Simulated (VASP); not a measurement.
# Si3Ge (Fm-3m) in VASP: notebook

Runs on Si3Ge. Level: PBE. Tasks: single point.

Program: VASP 6.6.1. These are calculated values, not measurements. Logs are shortened: lines on timing, memory, paths and dates and some standing lists are left out, and cuts for length are marked.

**1. The cell of the first run**

It takes space group Fm-3m (No. 225, cubic). The conventional cell has a = 6.172 Å, b = 6.172 Å, c = 6.172 Å, α = 90.00°, β = 90.00°, γ = 90.00°. Within 3.5 Å of Si (site symmetry -43m) lie 10 Si at 2.67 to 3.09 Å and 4 Ge at 2.67 Å. Si (site symmetry m-3m) has 8 Si at 2.67 Å and 6 Ge at 3.09 Å within 3.5 Å. Ge (site symmetry m-3m) has 14 Si at 2.67 to 3.09 Å within 3.5 Å.

The cell was generated, and may not be a known phase.

**2. Single point, PBE**

The input, INCAR:

```
SYSTEM = Si3Ge
ALGO = Normal
EDIFF = 1E-6
ENCUT = 500
GGA = PE
GGA_COMPAT = .False.
ISIF = 2
ISMEAR = 0
LASPH = .True.
LCHARG = .False.
LREAL = .False.
LWAVE = .False.
NBANDS = 21
NELM = 120
PREC = Accurate
SIGMA = 0.1
```

The input, KPOINTS:

```
k-points
0
Gamma
  6 6 6
  0 0 0
```

The input, POSCAR:

```
Si3Ge
1.0
    0.0000000000      3.0859703000      3.0859703000
    3.0859703000      0.0000000000      3.0859703000
    3.0859703000      3.0859703000      0.0000000000
Si Ge
3 1
Direct
    0.7500000000      0.7500000000      0.7500000000
    0.2500000000      0.2500000000      0.2500000000
    0.0000000000      0.0000000000      0.0000000000
    0.5000000000      0.5000000000      0.5000000000
```

Potentials or basis: VASP PAW PBE potentials, release 64 (Si, Ge_d).

Started as:

```
cat potpaw_PBE.64/Si/POTCAR potpaw_PBE.64/Ge_d/POTCAR > POTCAR
mpirun -np 1 vasp_std > vasp.out
```

OUTCAR:

```text
SYSTEM = Si3Ge
   EDIFF = 1E-6
   ENCUT = 500
   GGA = PE
   ISIF = 2
   ISMEAR = 0
   LASPH = .True.
   LREAL = .False.
   NELM = 120
   PREC = Accurate

 ion  position               nearest neighbor table
   1  0.750  0.750  0.750-   3 2.67   4 2.67   4 2.67   4 2.67   4 2.67   3 2.67   3 2.67   3 2.67
                             2 3.09   2 3.09   2 3.09   2 3.09   2 3.09   2 3.09
   2  0.250  0.250  0.250-   3 2.67   4 2.67   3 2.67   3 2.67   3 2.67   4 2.67   4 2.67   4 2.67
                             1 3.09   1 3.09   1 3.09   1 3.09   1 3.09   1 3.09
   3  0.000  0.000  0.000-   1 2.67   2 2.67   1 2.67   1 2.67   1 2.67   2 2.67   2 2.67   2 2.67

   4  0.500  0.500  0.500-   1 2.67   2 2.67   2 2.67   2 2.67   2 2.67   1 2.67   1 2.67   1 2.67

  LATTYP: Found a face centered cubic cell.
 ALAT       =     6.1719406000

  Lattice vectors:

 A1 = (   0.0000000000,   3.0859703000,   3.0859703000)
 A2 = (   3.0859703000,   0.0000000000,   3.0859703000)
 A3 = (   3.0859703000,   3.0859703000,   0.0000000000)

Analysis of symmetry for initial positions (statically):
=====================================================================
 Subroutine PRICEL returns:
 Original cell was already a primitive cell.

 Routine SETGRP: Setting up the symmetry group for a
 face centered cubic supercell.

 Subroutine GETGRP returns: Found 48 space group operations
 (whereof 48 operations were pure point group operations)
 out of a pool of 48 trial point group operations.

The static configuration has the point symmetry O_h .

Analysis of symmetry for dynamics (positions and initial velocities):
=====================================================================
 Subroutine PRICEL returns:
 Original cell was already a primitive cell.

 Routine SETGRP: Setting up the symmetry group for a
 face centered cubic supercell.

 Subroutine GETGRP returns: Found 48 space group operations
 (whereof 48 operations were pure point group operations)
 out of a pool of 48 trial point group operations.

The dynamic configuration has the point symmetry O_h .

 Subroutine INISYM returns: Found 48 space group operations
 (whereof 48 operations are pure point group operations),
 and found     1 'primitive' translations

----------------------------------------------------------------------------------------

                                     Primitive cell

  volume of cell :      58.7767

  direct lattice vectors                    reciprocal lattice vectors
     0.000000000  3.085970300  3.085970300    -0.162023594  0.162023594  0.162023594
     3.085970300  0.000000000  3.085970300     0.162023594 -0.162023594  0.162023594
     3.085970300  3.085970300  0.000000000     0.162023594  0.162023594 -0.162023594

  length of vectors
     4.364221051  4.364221051  4.364221051     0.280633097  0.280633097  0.280633097

  position of ions in fractional coordinates (direct lattice)
     0.750000000  0.750000000  0.750000000
     0.250000000  0.250000000  0.250000000
     0.000000000  0.000000000  0.000000000
     0.500000000  0.500000000  0.500000000

  ion indices of the primitive-cell ions
   primitive index   ion index
                 1           1
                 2           2
                 3           3
                 4           4

----------------------------------------------------------------------------------------

 KPOINTS: k-points

Automatic generation of k-mesh.
 Grid dimensions read from file:
 generate k-points for:    6    6    6

 Generating k-lattice:

  Cartesian coordinates                     Fractional coordinates (reciprocal lattice)
    -0.027003932  0.027003932  0.027003932     0.166666667  0.000000000  0.000000000
     0.027003932 -0.027003932  0.027003932     0.000000000  0.166666667  0.000000000
     0.027003932  0.027003932 -0.027003932     0.000000000  0.000000000  0.166666667

  Length of vectors
     0.046772183  0.046772183  0.046772183

  Shift w.r.t. Gamma in fractional coordinates (k-lattice)
     0.000000000  0.000000000  0.000000000

 Subroutine IBZKPT returns following result:
 ===========================================

 Found     16 irreducible k-points:

 Following reciprocal coordinates:
            Coordinates               Weight
  0.000000  0.000000  0.000000      1.000000
  0.166667  0.000000  0.000000      8.000000
  0.333333  0.000000  0.000000      8.000000
  0.500000  0.000000  0.000000      4.000000
  0.166667  0.166667  0.000000      6.000000
  0.333333  0.166667  0.000000     24.000000
[... 8 lines left out ...]
 -0.333333  0.333333  0.166667     24.000000
 -0.333333  0.500000  0.166667     12.000000
   k-points           NKPTS =     16   k-points in BZ     NKDIM =     16   number of bands    NBANDS=     21
   number of dos      NEDOS =    301   number of ions     NIONS =      4
   total plane-waves  NPLWV =  32768
   dimension x,y,z NGX =    32 NGY =   32 NGZ =   32
   dimension x,y,z NGXF=    64 NGYF=   64 NGZF=   64
   ions per type =               3   1
   NGX,Y,Z   is equivalent  to a cutoff of  12.19, 12.19, 12.19 a.u.
   NGXF,Y,Z  is equivalent  to a cutoff of  24.38, 24.38, 24.38 a.u.
 SYSTEM =  Si3Ge
   PREC   = accura    normal or accurate (medium, high low for compatibility)
   ISTART =      0    job   : 0-new  1-cont  2-samecut
   ICHARG =      2    charge: 1-file 2-atom 10-const
   ISPIN  =      1    spin polarized calculation?
   LNONCOLLINEAR =      F non collinear calculations
   LSORBIT =      F    spin-orbit coupling
   LASPH  =      T    aspherical Exc in radial PAW
   ENCUT  =  500.0 eV  36.75 Ry    6.06 a.u.   7.96  7.96  7.96*2*pi/ulx,y,z
   NELM   =    120;   NELMIN=  2; NELMDL= -5     # of ELM steps
   EDIFF  = 0.1E-05   stopping-criterion for ELM
   LREAL  =      F    real-space projection
   EDIFFG = 0.1E-04   stopping-criterion for IOM
   NSW    =      0    number of steps for IOM
   IBRION =     -1    ionic relax: 0-MD 1-quasi-New 2-CG
   NFREE  =      0    steps in history (QN), initial steepest desc. (CG)
   ISIF   =      2    stress and relaxation
   ISYM   =      2    0-nonsym 1-usesym 2-fastsym
   POTIM  = 0.5000    time-step for ionic-motion
   TEBEG  =    0.0;   TEEND  =   0.0 temperature during run
   PSTRESS=    0.0 pullay stress
   NELECT =      26.0000    total number of electrons
   NUPDOWN=      -1.0000    fix difference up-down
   EMIN   =  10.00;   EMAX   =-10.00  energy-range for DOS
   EFERMI =   0.00;   METHOD = LEGACY
   ISMEAR =     0;   SIGMA  =   0.10  broadening in eV -4-tet -1-fermi 0-gaus
   EFERMI_NEDOS =   21; number of points for ismear=-14 and -15
   IALGO  =     38    algorithm
   IMIX   =      4    mixing-type and parameters
     AMIX     =   0.40;   BMIX     =  1.00
     AMIX_MAG =   1.60;   BMIX_MAG =  1.00
  volume/ion in A,a.u.               =      14.69        99.16
  Fermi-wavevector in a.u.,A,eV,Ry     =   1.247376  2.357200 21.169958  1.555948
  Thomas-Fermi vector in A             =   2.381511
   LORBIT       =      0    0 simple, 1 ext, 2 COOP (PROOUT), +10 PAW based schemes
   GGA     = PE    functional components
   LHFCALC =     F    Hartree Fock is set to
   AEXX    =    0.0000 exact exchange contribution
   IVDW    =     0    specifies the selected vdW correction
   LEPSILON=     F    determine dielectric tensor
   LRPA    =     F    only Hartree local field effects (RPA)
 non-spin polarized calculation
 Gauss-broadening in eV      SIGMA  =   0.10
  energy-cutoff  :      500.00
  volume of cell :       58.78
 maximum number of plane-waves:      1524
   NGX = 15   NGY = 15   NGZ = 15

 number of electron      25.9999987 magnetization

 Free energy of the ion-electron system (eV)
  ---------------------------------------------------
  ext. energy  EPLUGINS =         0.00000000
  ---------------------------------------------------
  free energy    TOTEN  =       -18.46313027 eV

  energy without entropy =      -18.45302700  energy(sigma->0) =      -18.45807863

 E-fermi :   9.7166     XC(G=0): -11.5036

 val. band max:        9.6593754273   @ k =   0.1667   0.1667   0.0000
 cond. band min:       9.7920588388   @ k =  -0.3333   0.1667   0.0000
 fundamental gap:      0.1326834115
 Fermi energy:         9.7166237279

 k-point     1 :       0.0000    0.0000    0.0000
  band No.  band energies     occupation
      1     -14.9112      2.00000
      2     -14.9112      2.00000
      3     -14.9112      2.00000
      4     -14.8928      2.00000
      5     -14.8928      2.00000
      6      -4.6985      2.00000
[... 13 lines left out ...]
     20      12.5775      0.00000
     21      21.3570      0.00000

 k-point     2 :       0.1667    0.0000    0.0000
  band No.  band energies     occupation
      1     -14.9113      2.00000
      2     -14.9106      2.00000
      3     -14.9106      2.00000
      4     -14.8928      2.00000
      5     -14.8928      2.00000
      6      -4.3775      2.00000
[... 13 lines left out ...]
     20      14.2107      0.00000
     21      18.7246      0.00000

 k-point     3 :       0.3333    0.0000    0.0000
  band No.  band energies     occupation
      1     -14.9113      2.00000
      2     -14.9094      2.00000
      3     -14.9094      2.00000
      4     -14.8927      2.00000
      5     -14.8927      2.00000
      6      -3.4178      2.00000
[... 13 lines left out ...]
     20      16.5675      0.00000
     21      16.5675      0.00000
[... 265 lines left out ...]
 k-point    15 :      -0.3333    0.3333    0.1667
  band No.  band energies     occupation
      1     -14.9105      2.00000
      2     -14.9100      2.00000
      3     -14.9069      2.00000
      4     -14.8940      2.00000
      5     -14.8921      2.00000
      6      -1.1814      2.00000
[... 13 lines left out ...]
     20      17.6716      0.00000
     21      17.8033      0.00000

 k-point    16 :      -0.3333    0.5000    0.1667
  band No.  band energies     occupation
      1     -14.9124      2.00000
      2     -14.9083      2.00000
      3     -14.9062      2.00000
      4     -14.8948      2.00000
      5     -14.8916      2.00000
      6      -0.6731      2.00000
[... 13 lines left out ...]
     20      16.7636      0.00000
     21      16.9051      0.00000

------------------------ aborting loop because EDIFF is reached ----------------------------------------

  FORCE on cell =-STRESS in cart. coord.  units (eV):
  Direction    XX          YY          ZZ          XY          YZ          ZX
  --------------------------------------------------------------------------------------
  -------------------------------------------------------------------------------------
  Total        3.1972944      3.1972944      3.1972944     -0.0000000      0.0000000      0.0000000
  in kB       87.1541341     87.1541341     87.1541341     -0.0000000      0.0000000      0.0000000
  external PRESSURE =      87.1541341 kB  Pullay stress =       0.0000000 kB

 VOLUME and BASIS-vectors are now :
 -----------------------------------------------------------------------------
  energy-cutoff  :      500.00
  volume of cell :       58.78
      direct lattice vectors                 reciprocal lattice vectors
     0.000000000  3.085970300  3.085970300    -0.162023594  0.162023594  0.162023594
     3.085970300  0.000000000  3.085970300     0.162023594 -0.162023594  0.162023594
     3.085970300  3.085970300  0.000000000     0.162023594  0.162023594 -0.162023594

 POSITION                                       TOTAL-FORCE (eV/Angst)
 -----------------------------------------------------------------------------------
      4.62896      4.62896      4.62896        -0.000000     -0.000000     -0.000000
      1.54299      1.54299      1.54299         0.000000      0.000000      0.000000
      0.00000      0.00000      0.00000         0.000000     -0.000000     -0.000000
      3.08597      3.08597      3.08597         0.000000     -0.000000     -0.000000
 -----------------------------------------------------------------------------------
    total drift:                                0.000000     -0.000000      0.000000

  FREE ENERGIE OF THE ION-ELECTRON SYSTEM (eV)
  ---------------------------------------------------
  free  energy   TOTEN  =       -18.4631302659 eV

  energy  without entropy=      -18.4530269953  energy(sigma->0) =      -18.45807863
```

Wall time 12 s (1 thread of Intel Xeon (Emerald Rapids), shared host); peak memory 0.17 GiB.

What came out:

| Property | Result |
| --- | --- |
| Free energy | -18.4631 eV |
| Pressure | 8.7 GPa |
| Band gap on the k mesh | zero (bands 13 and 14 overlap by 5.67 eV) |

Caveat: the cell stands under pressure.

**3. Single point, PBE**

This run uses another cell than the first one, of 16.11 Å³/atom.

The input, INCAR:

```
SYSTEM = Si3Ge
ALGO = Normal ; EDIFF = 1E-6
ENCUT = 500 ; GGA = PE
GGA_COMPAT = .False. ; ISIF = 2
ISMEAR = 0 ; LASPH = .True.
LCHARG = .False. ; LREAL = .False.
LWAVE = .False. ; NBANDS = 21
NELM = 120 ; PREC = Accurate
SIGMA = 0.1
```

KPOINTS is that of step 2.

The input, POSCAR:

```
Si3Ge
1.0
    0.0000000000      3.1823391430      3.1823391430
    3.1823391430      0.0000000000      3.1823391430
    3.1823391430      3.1823391430      0.0000000000
Si Ge
3 1
Direct
    0.7500000000      0.7500000000      0.7500000000
    0.2500000000      0.2500000000      0.2500000000
    0.0000000000      0.0000000000      0.0000000000
    0.5000000000      0.5000000000      0.5000000000
```

Potentials or basis: VASP PAW PBE potentials, release 64 (Si, Ge_d).

Started as:

```
cat potpaw_PBE.64/Si/POTCAR potpaw_PBE.64/Ge_d/POTCAR > POTCAR
mpirun -np 1 vasp_std > vasp.out
```

OUTCAR:

```text
SYSTEM = Si3Ge
   EDIFF = 1E-6
   ENCUT = 500
   GGA = PE
   ISIF = 2
   ISMEAR = 0
   LASPH = .True.
   LREAL = .False.
   NELM = 120
   PREC = Accurate

 ion  position               nearest neighbor table
   1  0.750  0.750  0.750-   4 2.76   4 2.76   4 2.76   3 2.76   4 2.76   3 2.76   3 2.76   3 2.76

   2  0.250  0.250  0.250-   3 2.76   3 2.76   3 2.76   3 2.76   4 2.76   4 2.76   4 2.76   4 2.76

   3  0.000  0.000  0.000-   1 2.76   1 2.76   1 2.76   1 2.76   2 2.76   2 2.76   2 2.76   2 2.76

   4  0.500  0.500  0.500-   2 2.76   2 2.76   2 2.76   1 2.76   2 2.76   1 2.76   1 2.76   1 2.76

  LATTYP: Found a face centered cubic cell.
 ALAT       =     6.3646782860

  Lattice vectors:

 A1 = (   0.0000000000,   3.1823391430,   3.1823391430)
 A2 = (   3.1823391430,   0.0000000000,   3.1823391430)
 A3 = (   3.1823391430,   3.1823391430,   0.0000000000)

Analysis of symmetry for initial positions (statically):
=====================================================================
 Subroutine PRICEL returns:
 Original cell was already a primitive cell.

 Routine SETGRP: Setting up the symmetry group for a
 face centered cubic supercell.

 Subroutine GETGRP returns: Found 48 space group operations
 (whereof 48 operations were pure point group operations)
 out of a pool of 48 trial point group operations.

The static configuration has the point symmetry O_h .

Analysis of symmetry for dynamics (positions and initial velocities):
=====================================================================
 Subroutine PRICEL returns:
 Original cell was already a primitive cell.

 Routine SETGRP: Setting up the symmetry group for a
 face centered cubic supercell.

[... 113 lines left out ...]
   EFERMI =   0.00;   METHOD = LEGACY
   ISMEAR =     0;   SIGMA  =   0.10  broadening in eV -4-tet -1-fermi 0-gaus
   EFERMI_NEDOS =   21; number of points for ismear=-14 and -15
   IALGO  =     38    algorithm
   IMIX   =      4    mixing-type and parameters
     AMIX     =   0.40;   BMIX     =  1.00
     AMIX_MAG =   1.60;   BMIX_MAG =  1.00
  volume/ion in A,a.u.               =      16.11       108.74
  Fermi-wavevector in a.u.,A,eV,Ry     =   1.209603  2.285818 19.907217  1.463139
  Thomas-Fermi vector in A             =   2.345175
   LORBIT       =      0    0 simple, 1 ext, 2 COOP (PROOUT), +10 PAW based schemes
   GGA     = PE    functional components
   LHFCALC =     F    Hartree Fock is set to
   AEXX    =    0.0000 exact exchange contribution
   IVDW    =     0    specifies the selected vdW correction
   LEPSILON=     F    determine dielectric tensor
   LRPA    =     F    only Hartree local field effects (RPA)
 non-spin polarized calculation
 Gauss-broadening in eV      SIGMA  =   0.10
  energy-cutoff  :      500.00
  volume of cell :       64.46
 maximum number of plane-waves:      1660
 NGX is ok and might be reduce to    36

 number of electron      26.0000006 magnetization

 Free energy of the ion-electron system (eV)
  ---------------------------------------------------
  ext. energy  EPLUGINS =         0.00000000
  ---------------------------------------------------
  free energy    TOTEN  =       -18.61243598 eV

  energy without entropy =      -18.60347058  energy(sigma->0) =      -18.60795328

 E-fermi :   8.4615     XC(G=0): -11.1018

 val. band max:        8.4600074410   @ k =  -0.3333   0.3333   0.0000
 cond. band min:       8.5087361497   @ k =   0.0000   0.0000   0.0000
 fundamental gap:      0.0487287087
 Fermi energy:         8.4614656521

 k-point     1 :       0.0000    0.0000    0.0000
  band No.  band energies     occupation
      1     -16.0091      2.00000
      2     -16.0091      2.00000
      3     -16.0091      2.00000
      4     -15.9956      2.00000
      5     -15.9956      2.00000
      6      -5.0209      2.00000
[... 373 lines left out ...]
     20      15.1178      0.00000
     21      15.2138      0.00000

------------------------ aborting loop because EDIFF is reached ----------------------------------------

  FORCE on cell =-STRESS in cart. coord.  units (eV):
  Direction    XX          YY          ZZ          XY          YZ          ZX
  --------------------------------------------------------------------------------------
  -------------------------------------------------------------------------------------
  Total        0.0516552      0.0516552      0.0516552     -0.0000000      0.0000000      0.0000000
  in kB        1.2839706      1.2839706      1.2839706     -0.0000000      0.0000000      0.0000000
  external PRESSURE =       1.2839706 kB  Pullay stress =       0.0000000 kB

 VOLUME and BASIS-vectors are now :
 -----------------------------------------------------------------------------
  energy-cutoff  :      500.00
  volume of cell :       64.46
      direct lattice vectors                 reciprocal lattice vectors
     0.000000000  3.182339143  3.182339143    -0.157117132  0.157117132  0.157117132
     3.182339143  0.000000000  3.182339143     0.157117132 -0.157117132  0.157117132
     3.182339143  3.182339143  0.000000000     0.157117132  0.157117132 -0.157117132

 POSITION                                       TOTAL-FORCE (eV/Angst)
 -----------------------------------------------------------------------------------
      4.77351      4.77351      4.77351         0.000000      0.000000     -0.000000
      1.59117      1.59117      1.59117        -0.000000     -0.000000      0.000000
      0.00000      0.00000      0.00000         0.000000      0.000000      0.000000
      3.18234      3.18234      3.18234         0.000000      0.000000      0.000000
 -----------------------------------------------------------------------------------
    total drift:                                0.000000      0.000000      0.000000

  FREE ENERGIE OF THE ION-ELECTRON SYSTEM (eV)
  ---------------------------------------------------
  free  energy   TOTEN  =       -18.6124359755 eV

  energy  without entropy=      -18.6034705774  energy(sigma->0) =      -18.60795328
```

Wall time 15 s (1 thread of Intel Xeon (Emerald Rapids), shared host); peak memory 0.2 GiB.

Results:

```yaml
Free_energy: -18.6124 eV
Pressure: 0.1 GPa
Band_gap_on_the_k_mesh: zero (bands 13 and 14 overlap by 5.20 eV)
```

Levels at points of the mesh, in eV from the Fermi level:
| k point | band 10 | band 11 | band 12 | band 13 | band 14 | band 15 | band 16 | band 17 |
| --- | --- | --- | --- | --- | --- | --- | --- | --- |
| (0.00, 0.00, 0.00) | -2.34 | -2.34 | -2.18 | -2.18 | -2.18 | -0.29 | -0.29 | -0.29 |
| (0.50, 0.00, 0.00) | -3.27 | -3.27 | -3.14 | -3.14 | 2.20 | 2.43 | 3.55 | 3.55 |
| (0.50, 0.50, 0.00) | -5.81 | -5.81 | 3.02 | 3.02 | 3.08 | 3.08 | 4.06 | 4.37 |

[end of part 1 of 2]

The gap in the log of VASP goes by the Fermi energy; the results here count the filled bands.